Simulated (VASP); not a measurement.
A run of VASP 6.6.1 is set up as follows.

The input INCAR:

```
  PREC = Accurate
  ENCUT = 600
  EDIFF = 1E-7
  ISMEAR = -1
  SIGMA = 0.15
  LREAL = F
  LASPH = T
  NELM = 120
  ALGO = Normal
  ISIF = 3
  LWAVE = F
  LCHARG = F
  GGA = PE
  IBRION = 2
  NSW = 80
  EDIFFG = -0.01
  PSTRESS = 300.0
  GGA_COMPAT = F
  NELMIN = 4
```

File KPOINTS:

```
Automatic mesh
0
Gamma
  13 13 13
```

The input POSCAR:

```
TaN
1.0
    0.0000000000      2.1790000000      2.1790000000
    2.1790000000      0.0000000000      2.1790000000
    2.1790000000      2.1790000000      0.0000000000
Ta N
1 1
Direct
    0.5000000000      0.5000000000      0.5000000000
    0.0000000000      0.0000000000      0.0000000000
```

Potentials or basis: VASP PAW PBE potentials, release 64 (Ta_pv, N).

Command:

```sh
$ cat potpaw_PBE.64/Ta_pv/POTCAR potpaw_PBE.64/N/POTCAR > POTCAR
$ mpirun -np 1 vasp_std > vasp.out
```

Predict the band gap on the k mesh.

zero (bands 8 and 9 overlap by 4.21 eV).

Predict the relaxed volume.

10.01 Å³/atom.

Estimate the space group after relaxing (to 0.1 Å).

Fm-3m (No. 225).

Step by step:
```tsv
step	energy change (eV)	largest force (eV/Å)	pressure (GPa)	volume (Å³)
1	0.0000	0.0000	15.66	20.69
2	0.7941	0.0000	88.63	18.04
3	0.0912	0.0000	29.36	20.04
4	0.0958	0.0000	29.92	20.01
```

Caveat: the cell is relaxed towards a set pressure, so the run minimises the enthalpy, not the energy; the highest band is partly filled, so the run has too few bands; spin-orbit coupling is left out, which moves the levels of the heavy elements.

The PBE cell relaxation behind this (2 atoms in its input) took 99 s of wall time on one MPI rank of Intel Xeon 8481C. The host was shared with other jobs, which can slow a run.
